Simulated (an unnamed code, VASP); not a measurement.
## One calculation of PdPt, two programs

The input INCAR:

```
  ALGO = Normal
  DIPOL = 0.5 0.5 0.500
  EDIFF = 1E-6
  ENCUT = 400
  GGA = PE
  GGA_COMPAT = F
  IDIPOL = 3
  ISIF = 2
  ISMEAR = -1
  LASPH = T
  LCHARG = F
  LDIPOL = T
  LREAL = F
  LWAVE = F
  NBANDS = 39
  NELM = 120
  NELMDL = -8
  PREC = Accurate
  SIGMA = 0.05
```

Contents of KPOINTS:

```
k-points
0
Gamma
  11 11 1
```

File POSCAR:

```
PdPt
1.0
    2.7668025956      0.0000000000      0.0000000000
   -1.3834012978      2.3961213350      0.0000000000
    0.0000000000      0.0000000000     26.4009171702
Pt Pd
3 3
Direct
    0.3333333333      0.6666666667      0.2840810397
    0.0000000000      0.0000000000      0.4568162079
    0.6666666666      0.3333333333      0.6295513762
    0.6666666667      0.3333333333      0.3704486238
    0.3333333333      0.6666666667      0.5431837921
    0.0000000000      0.0000000000      0.7159189603
```

File input.yaml:

```yaml
crystal:
  lattice:
    - [2.7668025956, 0.0, 0.0]
    - [-1.3834012978, 2.396121335, 0.0]
    - [0.0, 0.0, 26.4009171702]
  atoms:
    - { symbol: Pt, position: [0.3333333333, 0.6666666667, 0.2840810397] }
    - { symbol: Pd, position: [0.6666666667, 0.3333333333, 0.3704486238] }
    - { symbol: Pt, position: [0.0, 0.0, 0.4568162079] }
    - { symbol: Pd, position: [0.3333333333, 0.6666666667, 0.5431837921] }
    - { symbol: Pt, position: [0.6666666666, 0.3333333333, 0.6295513762] }
    - { symbol: Pd, position: [0.0, 0.0, 0.7159189603] }
hamiltonian:
  xc: pbe
  pseudopotentials: { kind: paw }
kpoints:
  mp_grid: { grid: [11, 11, 1] }
scf:
  occupations: { method: fermi_dirac, width: 0.05 }
output:
  forces: true
  eigenvalues: true
  write_density: true
  write_potential: true
  elf: true
  volumetric_format: npy
efield:
  axis: 3
  dipole_correction: true
  ramp_width: 0.04
```

Alike in both runs: task single point; functional PBE; k mesh 11 × 11 × 1; occupations fermi-dirac, width 0.05 eV; no spin polarisation.

|  | VASP | unnamed code |
| --- | --- | --- |
| version | VASP 6.6.1 | unnamed code |
| potentials or method | VASP PAW PBE potentials, release 64 (Pt, Pd) | unnamed-code PAW |
| plane-wave cutoff (eV) | 400 | 420 |
| valence electrons in the cell | 60 | 108 |

The unnamed code gave:

* gap on the k mesh at the Fermi level (eV): none
* rms of the force components (eV/Å): 0.097

Problem. Estimate VASP's values.

Solution. gap on the k mesh at the Fermi level (eV): none; rms of the force components (eV/Å): 0.091.

A gap of «none» marks a metal or a gap that the smearing closes. VASP's potentials hold 60 valence electrons a cell and the unnamed code's 108, so a difference there can come from the potentials and not from the codes.

Spin-orbit coupling is off throughout.

Cost of the runs:

|  | VASP | unnamed code |
| --- | --- | --- |
| wall time | not given | 8.3 s |
| run on | 1 core | 4 threads |
| processor | AMD EPYC 7R43 (Zen 3) | Arm Neoverse V1 |
| launch command | `mpirun -np 1 vasp_std > vasp.out` | `dft run input.yaml --threads 4 --pin off --max-ram 11264MiB --backend cpu --events-out ev --progress --plain --runs-dir out` |

Each run was timed once on a shared host, so it is rough. A time includes anything else that the run computed. The unnamed code was a development build.
